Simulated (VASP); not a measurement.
# Rb (Pm-3m) in VASP: a series of runs, part 2 of 2

VASP 6.6.1. The steps go on from the part before.

### Step 4. Relaxation of cell and atoms, PBEsol, target pressure 2 GPa, at which the enthalpy is minimised

This run uses another cell than the first one, of 62.83 Å³/atom.

The input, INCAR:

```
SYSTEM = Rb
  PREC = Accurate
  ENCUT = 600
  EDIFF = 1E-6
  ISMEAR = -1
  SIGMA = 0.05
  LREAL = .FALSE.
  LASPH = .TRUE.
  NELM = 100
  ALGO = Normal
  ISIF = 3
  LWAVE = .FALSE.
  LCHARG = .FALSE.
  GGA = PS
  IBRION = 2
  NSW = 60
  EDIFFG = -0.005
  PSTRESS = 20.0
```

The input, KPOINTS:

```
Automatic mesh
0
G
  10 10 10
  0 0 0
```

The input, POSCAR:

```
Rb
1.0
    3.9754351846      0.0000000000      0.0000000000
    0.0000000000      3.9754351846      0.0000000000
    0.0000000000      0.0000000000      3.9754351846
Rb
1
Direct
    0.0000000000      0.0000000000      0.0000000000
```

Potentials or basis: VASP PAW PBE potentials, release 64 (Rb_sv).

Started as:

```console
$ cat potpaw_PBE.64/Rb_sv/POTCAR > POTCAR
$ mpirun -np 1 vasp_std > vasp.out
```

OUTCAR:

```text
SYSTEM = Rb
   PREC = Accurate
   ENCUT = 600
   EDIFF = 1E-6
   ISMEAR = -1
   LREAL = .FALSE.
   LASPH = .TRUE.
   NELM = 100
   ISIF = 3
   GGA = PS
   IBRION = 2
   NSW = 60
   EDIFFG = -0.005
   PSTRESS = 20.0

 ion  position               nearest neighbor table
   1  0.000  0.000  0.000-

  LATTYP: Found a simple cubic cell.
 ALAT       =     3.9754351846

  Lattice vectors:

 A1 = (   3.9754351846,   0.0000000000,   0.0000000000)
 A2 = (   0.0000000000,   3.9754351846,   0.0000000000)
 A3 = (   0.0000000000,   0.0000000000,   3.9754351846)

Analysis of symmetry for initial positions (statically):
=====================================================================
 Subroutine PRICEL returns:
 Original cell was already a primitive cell.

 Routine SETGRP: Setting up the symmetry group for a
 simple cubic supercell.

 Subroutine GETGRP returns: Found 48 space group operations
 (whereof 48 operations were pure point group operations)
 out of a pool of 48 trial point group operations.

The static configuration has the point symmetry O_h .

Analysis of symmetry for dynamics (positions and initial velocities):
=====================================================================
 Subroutine PRICEL returns:
 Original cell was already a primitive cell.

 Routine SETGRP: Setting up the symmetry group for a
 simple cubic supercell.

 Subroutine GETGRP returns: Found 48 space group operations
 (whereof 48 operations were pure point group operations)
 out of a pool of 48 trial point group operations.

The dynamic configuration has the point symmetry O_h .

 Subroutine INISYM returns: Found 48 space group operations
 (whereof 48 operations are pure point group operations),
 and found     1 'primitive' translations

----------------------------------------------------------------------------------------

                                     Primitive cell

  volume of cell :      62.8281

  direct lattice vectors                    reciprocal lattice vectors
     3.975435185  0.000000000  0.000000000     0.251544788  0.000000000  0.000000000
     0.000000000  3.975435185  0.000000000     0.000000000  0.251544788  0.000000000
     0.000000000  0.000000000  3.975435185     0.000000000  0.000000000  0.251544788

  length of vectors
     3.975435185  3.975435185  3.975435185     0.251544788  0.251544788  0.251544788

  position of ions in fractional coordinates (direct lattice)
     0.000000000  0.000000000  0.000000000

  ion indices of the primitive-cell ions
   primitive index   ion index
                 1           1

----------------------------------------------------------------------------------------

 KPOINTS: Automatic mesh

Automatic generation of k-mesh.
 Grid dimensions read from file:
 generate k-points for:   10   10   10

 Generating k-lattice:

  Cartesian coordinates                     Fractional coordinates (reciprocal lattice)
[... 40 lines left out ...]
  0.300000  0.100000  0.100000     24.000000
 [... further k-points ...]
   k-points           NKPTS =     56   k-points in BZ     NKDIM =     56   number of bands    NBANDS=      8
   number of dos      NEDOS =    301   number of ions     NIONS =      1
   total plane-waves  NPLWV =  32768
   dimension x,y,z NGX =    32 NGY =   32 NGZ =   32
   dimension x,y,z NGXF=    64 NGYF=   64 NGZF=   64
   ions per type =               1
   NGX,Y,Z   is equivalent  to a cutoff of  13.38, 13.38, 13.38 a.u.
   NGXF,Y,Z  is equivalent  to a cutoff of  26.76, 26.76, 26.76 a.u.
 SYSTEM =  Rb
   PREC   = accura    normal or accurate (medium, high low for compatibility)
   ISTART =      0    job   : 0-new  1-cont  2-samecut
   ICHARG =      2    charge: 1-file 2-atom 10-const
   ISPIN  =      1    spin polarized calculation?
   LNONCOLLINEAR =      F non collinear calculations
   LSORBIT =      F    spin-orbit coupling
   LASPH  =      T    aspherical Exc in radial PAW
   ENCUT  =  600.0 eV  44.10 Ry    6.64 a.u.   7.94  7.94  7.94*2*pi/ulx,y,z
   NELM   =    100;   NELMIN=  2; NELMDL= -5     # of ELM steps
   EDIFF  = 0.1E-05   stopping-criterion for ELM
   LREAL  =      F    real-space projection
   EDIFFG = -.5E-02   stopping-criterion for IOM
   NSW    =     60    number of steps for IOM
   IBRION =      2    ionic relax: 0-MD 1-quasi-New 2-CG
   NFREE  =      1    steps in history (QN), initial steepest desc. (CG)
   ISIF   =      3    stress and relaxation
   ISYM   =      2    0-nonsym 1-usesym 2-fastsym
   POTIM  = 0.5000    time-step for ionic-motion
   TEBEG  =    0.0;   TEEND  =   0.0 temperature during run
   PSTRESS=   20.0 pullay stress
   NELECT =       9.0000    total number of electrons
   NUPDOWN=      -1.0000    fix difference up-down
   EMIN   =  10.00;   EMAX   =-10.00  energy-range for DOS
   EFERMI =   0.00;   METHOD = LEGACY
   ISMEAR =    -1;   SIGMA  =   0.05  broadening in eV -4-tet -1-fermi 0-gaus
   EFERMI_NEDOS =   21; number of points for ismear=-14 and -15
   IALGO  =     38    algorithm
   IMIX   =      4    mixing-type and parameters
     AMIX     =   0.40;   BMIX     =  1.00
     AMIX_MAG =   1.60;   BMIX_MAG =  1.00
  volume/ion in A,a.u.               =      62.83       423.99
  Fermi-wavevector in a.u.,A,eV,Ry     =   0.856586  1.618713  9.983134  0.733740
  Thomas-Fermi vector in A             =   1.973510
   LORBIT       =      0    0 simple, 1 ext, 2 COOP (PROOUT), +10 PAW based schemes
   GGA     = PS    functional components
   LHFCALC =     F    Hartree Fock is set to
   AEXX    =    0.0000 exact exchange contribution
   IVDW    =     0    specifies the selected vdW correction
   LEPSILON=     F    determine dielectric tensor
   LRPA    =     F    only Hartree local field effects (RPA)
 conjugate gradient relaxation of ions
 non-spin polarized calculation
  energy-cutoff  :      600.00
  volume of cell :       62.83
 maximum number of plane-waves:      2176
 NGX is ok and might be reduce to    32

--------------------------------------- Ionic step        1  -------------------------------------------

 number of electron       9.0000000 magnetization

 Free energy of the ion-electron system (eV)
  ---------------------------------------------------
  ext. energy  EPLUGINS =         0.00000000
  ---------------------------------------------------
  free energy    TOTEN  =        -0.79536444 eV

  energy without entropy =       -0.78758863  energy(sigma->0) =       -0.79147653

------------------------ aborting loop because EDIFF is reached ----------------------------------------

  FORCE on cell =-STRESS in cart. coord.  units (eV):
  Direction    XX          YY          ZZ          XY          YZ          ZX
  --------------------------------------------------------------------------------------
  -------------------------------------------------------------------------------------
  Total        0.7604043      0.7604043      0.7604043      0.0000000     -0.0000000      0.0000000
  in kB       19.3910406     19.3910406     19.3910406      0.0000000     -0.0000000      0.0000000
  external PRESSURE =      -0.6089594 kB  Pullay stress =      20.0000000 kB
[... 61 lines left out ...]
--------------------------------------- Ionic step        3  -------------------------------------------

 number of electron       9.0000000 magnetization

 Free energy of the ion-electron system (eV)
  ---------------------------------------------------
  ext. energy  EPLUGINS =         0.00000000
  ---------------------------------------------------
  free energy    TOTEN  =        -0.78947946 eV

  energy without entropy =       -0.78162892  energy(sigma->0) =       -0.78555419

 E-fermi :   1.0204     XC(G=0):  -6.5581

 val. band max:        1.0198323890   @ k =   0.5000   0.1000   0.0000
 cond. band min:       1.0237800384   @ k =   0.4000   0.3000   0.0000
 fundamental gap:      0.0039476494
 Fermi energy:         1.0204315663

 k-point     1 :       0.0000    0.0000    0.0000
  band No.  band energies     occupation
      1     -28.0189      2.00000
      2     -11.9197      2.00000
      3     -11.9197      2.00000
      4     -11.9197      2.00000
      5      -1.5087      2.00000
      6       3.1721      0.00000
      7       3.1721      0.00000
      8       8.1606      0.00000
[... 243 lines left out ...]
 k-point    24 :       0.3000    0.1000    0.1000
  band No.  band energies     occupation
      1     -27.9932      2.00000
      2     -12.2252      2.00000
      3     -11.9361      2.00000
      4     -11.9297      2.00000
      5      -0.1731      2.00000
      6       2.9415      0.00000
      7       3.7321      0.00000
      8       5.7233      0.00000

 [... further k-points ...]

------------------------ aborting loop because EDIFF is reached ----------------------------------------

  FORCE on cell =-STRESS in cart. coord.  units (eV):
  Direction    XX          YY          ZZ          XY          YZ          ZX
  --------------------------------------------------------------------------------------
  -------------------------------------------------------------------------------------
  Total        0.7787316      0.7787316      0.7787316     -0.0000000      0.0000000     -0.0000000
  in kB       20.0105205     20.0105205     20.0105205     -0.0000000      0.0000000     -0.0000000
  external PRESSURE =       0.0105205 kB  Pullay stress =      20.0000000 kB
[... 20 lines left out ...]
  energy  without entropy=       -0.7816289168  energy(sigma->0) =       -0.78555419

  enthalpy is  TOTEN    =        -0.0111572573 eV   P V=        0.7783222009

 reached required accuracy - stopping structural energy minimisation
```

CONTCAR:

```text
Rb
   1.00000000000000
     3.9653360810354843    0.0000000000000000    0.0000000000000000
     0.0000000000000000    3.9653360810354843    0.0000000000000000
    -0.0000000000000000   -0.0000000000000000    3.9653360810354843
  Rb
     1
Direct
     0.0000000000000000    0.0000000000000000    0.0000000000000000

  0.00000000E+00  0.00000000E+00  0.00000000E+00
```

Wall time 17 s (1 thread of Intel Xeon 6975P-C (Granite Rapids), shared host); peak memory 0.2 GiB.

Results:

```yaml
Free_energy: -0.7895 eV
Relaxed_volume: 62.35 Å³/atom
Relaxed_cell: a = 3.965 Å, b = 3.965 Å, c = 3.965 Å, α = 90.00°, β = 90.00°, γ = 90.00°
Space_group_after_relaxing_to_0.1_Å: Pm-3m (No. 221)
Energy_change_on_relaxing_the_run_minimises_the_enthalpy: +5.9 meV/atom
Ionic_steps: 3
Pressure_after_relaxing: 2.0 GPa
Band_gap_on_the_k_mesh: zero (an odd number of electrons rules out a gap without spin polarisation)
```

The path:
```csv
step,energy change (eV),largest force (eV/Å),pressure (GPa),volume (Å³)
1,0.0000,0.0000,1.94,62.83
2,0.0026,0.0000,1.97,62.61
3,0.0059,0.0000,2.00,62.35
```

Final structure:
```xyz
1
Lattice="3.9653 0.0000 0.0000 0.0000 3.9653 0.0000 0.0000 0.0000 3.9653" Properties=species:S:1:pos:R:3 pbc="T T T"
Rb    0.0000    0.0000    0.0000
```

Caveat: the cell is relaxed towards a set pressure, so the run minimises the enthalpy, not the energy; the PAW data sets were made with another functional, which shifts forces and pressure a little.

### Step 5. Summary

```tsv
task	cell	cutoff (eV)	gap on the mesh (eV)	pressure (GPa)
single point	a = 3.966 Å, 1 atom	520	none	2.0
relaxation of cell and atoms	relaxed to 2 GPa from a = 3.966 Å, 1 atom	600	none	2.0
relaxation of cell and atoms	relaxed to 2 GPa from a = 3.975 Å, 1 atom	600	none	2.0
```

Alike in all rows: level PBEsol; potentials or basis VASP PAW PBE potentials, release 64 (Rb_sv); no spin polarisation; k mesh 10 × 10 × 10; smearing fermi-dirac 0.05 eV.

Caveats: the PAW data sets were made with another functional, which shifts forces and pressure a little; the cell is relaxed towards a set pressure, so the run minimises the enthalpy, not the energy (at least some runs).

Total energies depend on the potentials used, so only differences within one code and one set of settings carry meaning.
